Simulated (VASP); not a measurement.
# Ge2Sb2Te5 (P-3m1) in VASP: single point with PBE

Aim: the single point of Ge2Sb2Te5 with PBE.

Program: VASP 6.6.1. These are calculated values, not measurements. Logs are shortened: lines on timing, memory, paths and dates and some standing lists are left out, and cuts for length are marked.

### 1 The cell of the first run

It takes space group P-3m1 (No. 164, trigonal). Conventional cell: a = 4.294 Å, b = 4.294 Å, c = 17.101 Å, α = 90.00°, β = 90.00°, γ = 120.00°. Ge (site symmetry 3m) has 6 Te at 3.00 to 3.04 Å within 3.9 Å. Within 4.0 Å of Sb (site symmetry 3m) lie 6 Te at 3.01 to 3.20 Å. Te (site symmetry -3m) has 6 Ge at 3.04 Å within 4.0 Å. Te (site symmetry 3m) has 3 Ge at 3.00 Å and 3 Sb at 3.20 Å within 3.9 Å. Te (site symmetry 3m) has 3 Sb at 3.01 Å and 3 Te at 3.70 Å within 4.0 Å.

### 2 Single point, PBE

INCAR

```
SYSTEM = Ge2Sb2Te5
ALGO = Normal
EDIFF = 1E-7
ENCUT = 520
GGA = PE
ISIF = 2
ISMEAR = 0
LASPH = .TRUE.
LCHARG = .TRUE.
LELF = .TRUE.
LREAL = .FALSE.
LVHAR = .TRUE.
LWAVE = .FALSE.
NBANDS = 44
NELM = 100
PREC = Accurate
SIGMA = 0.05
```

KPOINTS

```
k-points
0
G
  9 9 2
  0 0 0
```

POSCAR

```
Ge2Sb2Te5
1.0
    4.2940644248      0.0000000000      0.0000000000
   -2.1470322124      3.7187688774      0.0000000000
    0.0000000000      0.0000000000     17.1013460000
Ge Sb Te
2 2 5
Direct
    0.3333333300      0.6666666700      0.8971050000
    0.6666666700      0.3333333300      0.1028950000
    0.0000000000      0.0000000000      0.6799320000
    0.0000000000      0.0000000000      0.3200680000
    0.0000000000      0.0000000000      0.0000000000
    0.6666666700      0.3333333300      0.7984580000
    0.3333333300      0.6666666700      0.2015420000
    0.3333333300      0.6666666700      0.5801080000
    0.6666666700      0.3333333300      0.4198920000
```

Potentials or basis: VASP PAW PBE potentials, release 64 (Ge_d, Sb, Te).

Command:

```
$ cat potpaw_PBE.64/Ge_d/POTCAR potpaw_PBE.64/Sb/POTCAR potpaw_PBE.64/Te/POTCAR > POTCAR
$ mpirun -np 1 vasp_std > vasp.out
```

OUTCAR:

```text
SYSTEM = Ge2Sb2Te5
   EDIFF = 1E-7
   ENCUT = 520
   GGA = PE
   ISIF = 2
   ISMEAR = 0
   LASPH = .TRUE.
   LREAL = .FALSE.
   NELM = 100
   PREC = Accurate

 ion  position               nearest neighbor table
   1  0.333  0.667  0.897-   6 3.00   6 3.00   6 3.00   5 3.04   5 3.04   5 3.04
   2  0.667  0.333  0.103-   7 3.00   7 3.00   7 3.00   5 3.04   5 3.04   5 3.04
   3  0.000  0.000  0.680-   8 3.01   8 3.01   8 3.01   6 3.20   6 3.20   6 3.20
   4  0.000  0.000  0.320-   9 3.01   9 3.01   9 3.01   7 3.20   7 3.20   7 3.20
   5  0.000  0.000  0.000-   1 3.04   2 3.04   2 3.04   1 3.04   2 3.04   1 3.04
   6  0.667  0.333  0.798-   1 3.00   1 3.00   1 3.00   3 3.20   3 3.20   3 3.20
   7  0.333  0.667  0.202-   2 3.00   2 3.00   2 3.00   4 3.20   4 3.20   4 3.20
   8  0.333  0.667  0.580-   3 3.01   3 3.01   3 3.01
   9  0.667  0.333  0.420-   4 3.01   4 3.01   4 3.01

  LATTYP: Found a hexagonal cell.
 ALAT       =     4.2940644248
 C/A-ratio  =     3.9825545936

  Lattice vectors:

 A1 = (   4.2940644248,   0.0000000000,   0.0000000000)
 A2 = (  -2.1470322124,   3.7187688774,   0.0000000000)
 A3 = (   0.0000000000,   0.0000000000,  17.1013460000)

Analysis of symmetry for initial positions (statically):
=====================================================================
 Subroutine PRICEL returns:
 Original cell was already a primitive cell.

 Routine SETGRP: Setting up the symmetry group for a
 hexagonal supercell.

 Subroutine GETGRP returns: Found 12 space group operations
 (whereof 12 operations were pure point group operations)
 out of a pool of 24 trial point group operations.

The static configuration has the point symmetry D_3d.

Analysis of symmetry for dynamics (positions and initial velocities):
=====================================================================
 Subroutine PRICEL returns:
 Original cell was already a primitive cell.

 Routine SETGRP: Setting up the symmetry group for a
 hexagonal supercell.

 Subroutine GETGRP returns: Found 12 space group operations
 (whereof 12 operations were pure point group operations)
 out of a pool of 24 trial point group operations.

The dynamic configuration has the point symmetry D_3d.

 Subroutine INISYM returns: Found 12 space group operations
 (whereof 12 operations are pure point group operations),
 and found     1 'primitive' translations

----------------------------------------------------------------------------------------

                                     Primitive cell

  volume of cell :     273.0851

  direct lattice vectors                    reciprocal lattice vectors
     4.294064425  0.000000000  0.000000000     0.232879599  0.134453099  0.000000000
    -2.147032212  3.718768877  0.000000000     0.000000000  0.268906198  0.000000000
     0.000000000  0.000000000 17.101346000     0.000000000  0.000000000  0.058474929

  length of vectors
     4.294064425  4.294064425 17.101346000     0.268906198  0.268906198  0.058474929

  position of ions in fractional coordinates (direct lattice)
     0.333333330  0.666666670  0.897105000
     0.666666670  0.333333330  0.102895000
     0.000000000  0.000000000  0.679932000
     0.000000000  0.000000000  0.320068000
     0.000000000  0.000000000  0.000000000
     0.666666670  0.333333330  0.798458000
     0.333333330  0.666666670  0.201542000
     0.333333330  0.666666670  0.580108000
     0.666666670  0.333333330  0.419892000

  ion indices of the primitive-cell ions
   primitive index   ion index
                 1           1
                 2           2
                 3           3
                 4           4
                 5           5
                 6           6
                 7           7
                 8           8
                 9           9

----------------------------------------------------------------------------------------

 KPOINTS: k-points

Automatic generation of k-mesh.
 Grid dimensions read from file:
 generate k-points for:    9    9    2

 Generating k-lattice:

  Cartesian coordinates                     Fractional coordinates (reciprocal lattice)
     0.025875511  0.014939233  0.000000000     0.111111111  0.000000000  0.000000000
     0.000000000  0.029878466  0.000000000     0.000000000  0.111111111  0.000000000
     0.000000000  0.000000000  0.029237465     0.000000000  0.000000000  0.500000000

  Length of vectors
     0.029878466  0.029878466  0.029237465

  Shift w.r.t. Gamma in fractional coordinates (k-lattice)
     0.000000000  0.000000000  0.000000000

 Subroutine IBZKPT returns following result:
 ===========================================

 Found     24 irreducible k-points:

 Following reciprocal coordinates:
            Coordinates               Weight
  0.000000  0.000000  0.000000      1.000000
  0.111111 -0.000000  0.000000      6.000000
  0.222222 -0.000000  0.000000      6.000000
  0.333333 -0.000000  0.000000      6.000000
  0.444444 -0.000000  0.000000      6.000000
  0.111111  0.111111  0.000000      6.000000
[... 16 lines left out ...]
  0.333333  0.222222  0.500000     12.000000
  0.333333  0.333333  0.500000      2.000000
   k-points           NKPTS =     24   k-points in BZ     NKDIM =     24   number of bands    NBANDS=     44
   number of dos      NEDOS =    301   number of ions     NIONS =      9
   total plane-waves  NPLWV = 131072
   dimension x,y,z NGX =    32 NGY =   32 NGZ =  128
   dimension x,y,z NGXF=    64 NGYF=   64 NGZF=  256
   ions per type =               2   2   5
   NGX,Y,Z   is equivalent  to a cutoff of  12.39, 12.39, 12.44 a.u.
   NGXF,Y,Z  is equivalent  to a cutoff of  24.78, 24.78, 24.89 a.u.
 SYSTEM =  Ge2Sb2Te5
   PREC   = accura    normal or accurate (medium, high low for compatibility)
   ISTART =      0    job   : 0-new  1-cont  2-samecut
   ICHARG =      2    charge: 1-file 2-atom 10-const
   ISPIN  =      1    spin polarized calculation?
   LNONCOLLINEAR =      F non collinear calculations
   LSORBIT =      F    spin-orbit coupling
   LASPH  =      T    aspherical Exc in radial PAW
   ENCUT  =  520.0 eV  38.22 Ry    6.18 a.u.   7.98  7.98 31.80*2*pi/ulx,y,z
   NELM   =    100;   NELMIN=  2; NELMDL= -5     # of ELM steps
   EDIFF  = 0.1E-06   stopping-criterion for ELM
   LREAL  =      F    real-space projection
   EDIFFG = 0.1E-05   stopping-criterion for IOM
   NSW    =      0    number of steps for IOM
   IBRION =     -1    ionic relax: 0-MD 1-quasi-New 2-CG
   NFREE  =      0    steps in history (QN), initial steepest desc. (CG)
   ISIF   =      2    stress and relaxation
   ISYM   =      2    0-nonsym 1-usesym 2-fastsym
   POTIM  = 0.5000    time-step for ionic-motion
   TEBEG  =    0.0;   TEEND  =   0.0 temperature during run
   PSTRESS=    0.0 pullay stress
   NELECT =      68.0000    total number of electrons
   NUPDOWN=      -1.0000    fix difference up-down
   EMIN   =  10.00;   EMAX   =-10.00  energy-range for DOS
   EFERMI =   0.00;   METHOD = LEGACY
   ISMEAR =     0;   SIGMA  =   0.05  broadening in eV -4-tet -1-fermi 0-gaus
   EFERMI_NEDOS =   21; number of points for ismear=-14 and -15
   IALGO  =     38    algorithm
   IMIX   =      4    mixing-type and parameters
     AMIX     =   0.40;   BMIX     =  1.00
     AMIX_MAG =   1.60;   BMIX_MAG =  1.00
  volume/ion in A,a.u.               =      30.34       204.76
  Fermi-wavevector in a.u.,A,eV,Ry     =   1.029940  1.946304 14.432730  1.060776
  Thomas-Fermi vector in A             =   2.164013
   LORBIT       =      0    0 simple, 1 ext, 2 COOP (PROOUT), +10 PAW based schemes
   GGA     = PE    functional components
   LHFCALC =     F    Hartree Fock is set to
   AEXX    =    0.0000 exact exchange contribution
   IVDW    =     0    specifies the selected vdW correction
   LEPSILON=     F    determine dielectric tensor
   LRPA    =     F    only Hartree local field effects (RPA)
 non-spin polarized calculation
 Gauss-broadening in eV      SIGMA  =   0.05
  energy-cutoff  :      520.00
  volume of cell :      273.09
 maximum number of plane-waves:      7404
 NGX is ok and might be reduce to    32

 number of electron      67.9999999 magnetization

 Free energy of the ion-electron system (eV)
  ---------------------------------------------------
  ext. energy  EPLUGINS =         0.00000000
  ---------------------------------------------------
  free energy    TOTEN  =       -33.96618347 eV

  energy without entropy =      -33.96618316  energy(sigma->0) =      -33.96618332

 E-fermi :   6.3623     XC(G=0):  -9.4254

 val. band max:        6.2296113128   @ k =   0.0000   0.0000   0.0000
 cond. band min:       6.5010011780   @ k =   0.0000   0.0000   0.0000
 fundamental gap:      0.2713898653
 Fermi energy:         6.3622925227

 k-point     1 :       0.0000    0.0000    0.0000
  band No.  band energies     occupation
      1     -18.7347      2.00000
      2     -18.7347      2.00000
      3     -18.7341      2.00000
      4     -18.7341      2.00000
      5     -18.7303      2.00000
      6     -18.7301      2.00000
[... 36 lines left out ...]
     43       7.8719      0.00000
     44       8.9409      0.00000

 k-point     2 :       0.1111   -0.0000    0.0000
  band No.  band energies     occupation
      1     -18.7350      2.00000
      2     -18.7347      2.00000
      3     -18.7343      2.00000
      4     -18.7340      2.00000
      5     -18.7302      2.00000
      6     -18.7300      2.00000
[... 36 lines left out ...]
     43       8.3315      0.00000
     44       9.0731      0.00000

 k-point     3 :       0.2222   -0.0000    0.0000
  band No.  band energies     occupation
      1     -18.7358      2.00000
      2     -18.7348      2.00000
      3     -18.7345      2.00000
      4     -18.7337      2.00000
      5     -18.7301      2.00000
      6     -18.7297      2.00000
[... 36 lines left out ...]
     43       9.2074      0.00000
     44       9.4995      0.00000

 k-point     4 :       0.3333   -0.0000    0.0000
  band No.  band energies     occupation
      1     -18.7366      2.00000
      2     -18.7354      2.00000
      3     -18.7345      2.00000
      4     -18.7334      2.00000
      5     -18.7303      2.00000
      6     -18.7293      2.00000
[... 882 lines left out ...]
     43       9.7052      0.00000
     44      10.1129      0.00000

 k-point    23 :       0.3333    0.2222    0.5000
  band No.  band energies     occupation
      1     -18.7365      2.00000
      2     -18.7355      2.00000
      3     -18.7349      2.00000
      4     -18.7339      2.00000
      5     -18.7297      2.00000
      6     -18.7291      2.00000
[... 36 lines left out ...]
     43      10.2269      0.00000
     44      10.3195      0.00000

 k-point    24 :       0.3333    0.3333    0.5000
  band No.  band energies     occupation
      1     -18.7362      2.00000
      2     -18.7354      2.00000
      3     -18.7354      2.00000
      4     -18.7341      2.00000
      5     -18.7292      2.00000
      6     -18.7292      2.00000
[... 36 lines left out ...]
     43      10.2013      0.00000
     44      11.1039      0.00000

------------------------ aborting loop because EDIFF is reached ----------------------------------------

  FORCE on cell =-STRESS in cart. coord.  units (eV):
  Direction    XX          YY          ZZ          XY          YZ          ZX
  --------------------------------------------------------------------------------------
  -------------------------------------------------------------------------------------
  Total        0.4976272      0.4976272      0.5597857     -0.0000000      0.0000000      0.0000000
  in kB        2.9195550      2.9195550      3.2842356     -0.0000000      0.0000000      0.0000000
  external PRESSURE =       3.0411152 kB  Pullay stress =       0.0000000 kB

 VOLUME and BASIS-vectors are now :
 -----------------------------------------------------------------------------
  energy-cutoff  :      520.00
  volume of cell :      273.09
      direct lattice vectors                 reciprocal lattice vectors
     4.294064425  0.000000000  0.000000000     0.232879599  0.134453099  0.000000000
    -2.147032212  3.718768877  0.000000000     0.000000000  0.268906198  0.000000000
     0.000000000  0.000000000 17.101346000     0.000000000  0.000000000  0.058474929

 POSITION                                       TOTAL-FORCE (eV/Angst)
 -----------------------------------------------------------------------------------
     -0.00000      2.47918     15.34170         0.000000     -0.000000      0.095924
      2.14703      1.23959      1.75964         0.000000      0.000000     -0.095924
      0.00000      0.00000     11.62775        -0.000000     -0.000000      0.097650
      0.00000      0.00000      5.47359        -0.000000      0.000000     -0.097650
      0.00000      0.00000      0.00000        -0.000000      0.000000      0.000000
      2.14703      1.23959     13.65471        -0.000000     -0.000000      0.022031
     -0.00000      2.47918      3.44664        -0.000000      0.000000     -0.022031
     -0.00000      2.47918      9.92063         0.000000     -0.000000      0.019413
      2.14703      1.23959      7.18072        -0.000000      0.000000     -0.019413
 -----------------------------------------------------------------------------------
    total drift:                               -0.000000      0.000000      0.000000

  FREE ENERGIE OF THE ION-ELECTRON SYSTEM (eV)
  ---------------------------------------------------
  free  energy   TOTEN  =       -33.9661834711 eV

  energy  without entropy=      -33.9661831603  energy(sigma->0) =      -33.96618332
```

Run time: 7.8 min. Hardware: 1 thread of Intel Xeon Platinum 8488C (Sapphire Rapids), shared host; peak memory 0.49 GiB.

Results:

```yaml
Free_energy: -33.9662 eV
Pressure: 0.3 GPa
Largest_force: 0.098 eV/Å
Band_gap_on_the_k_mesh: 0.27 eV
```

Forces on the atoms (eV/Å):
```
Ge   0.000  0.000  0.096
Ge   0.000  0.000 -0.096
Sb   0.000  0.000  0.098
Sb   0.000  0.000 -0.098
Te   0.000  0.000  0.000
Te   0.000  0.000  0.022
Te   0.000  0.000 -0.022
Te   0.000  0.000  0.019
Te   0.000  0.000 -0.019
```

Levels at points of the mesh, in eV from the valence-band top:
| k point | band 31 | band 32 | band 33 | band 34 | band 35 | band 36 | band 37 | band 38 |
| --- | --- | --- | --- | --- | --- | --- | --- | --- |
| (0.00, 0.00, 0.00) | -1.27 | -1.16 | -0.83 | 0.00 | 0.27 | 0.27 | 0.32 | 0.91 |
| (0.00, 0.00, 0.50) | -1.35 | -1.35 | -0.71 | -0.13 | 0.50 | 0.50 | 0.56 | 0.56 |

Caveat: spin-orbit coupling is left out, which moves the levels of the heavy elements. A k mesh can miss the band edges.
